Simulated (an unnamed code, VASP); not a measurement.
# C in VASP and in the unnamed code

```xyz
4
Lattice="1.2335 -2.1364 0.0000 1.2335 2.1364 0.0000 0.0000 0.0000 12.0779" Properties=species:S:1:pos:R:3 pbc="T T T"
C     1.2335   -2.1338    9.0584
C     1.2335    2.1338    3.0195
C     1.2335   -0.7094    9.0584
C     1.2335    0.7094    3.0195
```

Alike in both runs: functional PBE; k mesh 8 × 8 × 2; occupations gaussian, width 0.1 eV; no spin polarisation.

The unnamed code relaxed the structure, and its values are those at the end. VASP's run is a single point on that final structure, the one shown.

|  | VASP | unnamed code |
| --- | --- | --- |
| version | VASP 6.6.1 | unnamed code |
| potentials or method | VASP PAW PBE potentials, release 64 (C) | scalar-relativistic, plane waves, PAW |
| plane-wave cutoff (eV) | 520 | 420 |
| valence electrons in the cell | 16 | 16 |

The unnamed code gave:

| Quantity | Value |
| --- | --- |
| gap on the k mesh at the Fermi level (eV) | 1.97 |
| least direct gap on the mesh (eV) | 1.97 |
| pressure (GPa) | -0.1 |

Problem. Estimate VASP's values.

Solution. gap on the k mesh at the Fermi level (eV): 1.96; least direct gap on the mesh (eV): 1.96; pressure (GPa): 0.2.

With one functional, cell and mesh, what is left measures potentials, basis and numerics.

Run times:

- unnamed code: 25 s of wall time on 1 thread of an Intel Xeon at 2.7 GHz, started by `dft run input.yaml --threads 1 --pin off --max-ram 2560MiB --backend cpu --events-out ev --progress --plain --runs-dir out`.

Each run was timed once on a host shared with other jobs, which can slow it. The unnamed code's time covers its whole relaxation, of 8 steps. The unnamed code was a development build. These times show the scale of the cost.
